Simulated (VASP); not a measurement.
Write the native input for VASP 6.6.1 that does the following.

```
Task                   : relaxation of cell and atoms
Functional             : PBE
Potentials or basis    : VASP PAW PBE potentials, release 64 (Al, Cu)
Cutoff                 : 600 eV
k mesh                 : 4 × 4 × 4
Occupations            : gaussian, width 0.2 eV
Spin                   : no spin polarisation
Dipole correction      : no
Further INCAR settings : ALGO = Normal; EDIFF = 1e-07; IBRION = 2; EDIFFG = -0.08; NSW = 36; ISIF = 3
```

The structure of AlCu6 lies in POSCAR:

```
AlCu6
1.0
    4.3859648400      0.0000000000      0.0000000000
    0.0000000000      4.3859648400      0.0000000000
    0.0000000000      0.0000000000      4.3859648400
Al Cu
1 6
Direct
    0.5000000000      0.5000000000      0.5000000000
    0.0000000000      0.0000000000      0.6992950400
    0.0000000000      0.0000000000      0.3007049600
    0.0000000000      0.6992950400      0.0000000000
    0.0000000000      0.3007049600      0.0000000000
    0.3007049600      0.0000000000      0.0000000000
    0.6992950400      0.0000000000      0.0000000000
```

The cell was generated, and may not be a known phase.

The input as run:

INCAR

```
PREC = Accurate
ENCUT = 600
EDIFF = 1E-7
ISMEAR = 0
SIGMA = 0.2
LREAL = F
LASPH = T
NELM = 120
ALGO = Normal
ISIF = 3
LWAVE = F
LCHARG = F
GGA = PE
IBRION = 2
NSW = 36
EDIFFG = -0.08
GGA_COMPAT = F
NELMIN = 4
```

KPOINTS

```
Automatic mesh
0
Gamma
  4 4 4
```

Potentials or basis: VASP PAW PBE potentials, release 64 (Al, Cu).

Launch:

```bash
$ cat potpaw_PBE.64/Al/POTCAR potpaw_PBE.64/Cu/POTCAR > POTCAR
$ mpirun -np 1 vasp_std > vasp.out
```

It gave:

* Relaxed volume: 25.68 Å³/atom
* Relaxed cell: a = 5.644 Å, b = 5.644 Å, c = 5.644 Å, α = 90.00°, β = 90.00°, γ = 90.00°
* Space group after relaxing (to 0.1 Å): Pm-3m (No. 221)
* Pressure after relaxing: 0.2 GPa
* Largest force after relaxing: 0.021 eV/Å
* Band gap on the k mesh: zero (an odd number of electrons rules out a gap without spin polarisation)

Caveat: the volume moved by over 15 % at a fixed basis, so the end points are rough.

Run time: 27 min on 1 thread of Intel Xeon 8259CL, on a shared host, peak memory 0.22 GiB.
